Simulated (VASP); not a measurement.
Wanted: the native input for a VASP 6.6.1 run.

| Quantity | Value |
| --- | --- |
| Task | single point |
| Functional | PBE |
| Potentials or basis | VASP PAW PBE potentials, release 64 (Si, Ge_d, Ru_pv) |
| Cutoff | 500 eV |
| k mesh | 4 × 4 × 2 |
| Occupations | gaussian, width 0.2 eV |
| Spin | no spin polarisation |
| Dipole correction | no |
| Further INCAR settings | ALGO = Normal; EDIFF = 1e-06; NBANDS = 38 |

The structure of Si4Ge2Ru lies in POSCAR:

```
Si4Ge2Ru
1.0
    4.4972424208      0.0000000000      0.0000000000
   -2.2486212104      3.8947261834      0.0000000000
    0.0000000000      0.0000000000      6.9869248340
Si Ge Ru
4 2 1
Direct
    0.0000000000      0.0000000000      0.6652483846
    0.0000000000      0.0000000000      0.3347516154
    0.0000000000      0.0000000000      0.0000000000
    0.6666666667      0.3333333333      0.5000000000
    0.3333333333      0.6666666667      0.5000000000
    0.3333333333      0.6666666667      0.0000000000
    0.6666666667      0.3333333333      0.0000000000
```

The cell was generated, and may not be a known phase.

These files were run (other wordings do the same):

INCAR

```
SYSTEM = Si4Ge2Ru
ALGO = Normal
EDIFF = 1E-6
ENCUT = 500
GGA = PE
GGA_COMPAT = .FALSE.
ISIF = 2
ISMEAR = 0
LASPH = .TRUE.
LCHARG = .FALSE.
LREAL = .FALSE.
LWAVE = .FALSE.
NBANDS = 38
NELM = 120
PREC = Accurate
SIGMA = 0.2
```

KPOINTS

```
k-points
0
G
  4 4 2
  0 0 0
```

Potentials or basis: VASP PAW PBE potentials, release 64 (Si, Ge_d, Ru_pv).

The run is started by

```sh
$ cat potpaw_PBE.64/Si/POTCAR potpaw_PBE.64/Ge_d/POTCAR potpaw_PBE.64/Ru_pv/POTCAR > POTCAR
$ mpirun -np 1 vasp_std > vasp.out
```

Results of the run:

| Item | Value |
| --- | --- |
| Pressure | -0.1 GPa |
| Largest force | 0.021 eV/Å |
| Band gap on the k mesh | zero (bands 29 and 30 overlap by 0.65 eV) |

Caveat: the k points lie up to 0.45 Å⁻¹ apart, too coarse for converged energies and pressures of a metal.

It took 40 s on 1 thread of Intel(R) Xeon(R) Processor (Emerald Rapids), with other jobs on the host, peak memory 0.26 GiB.
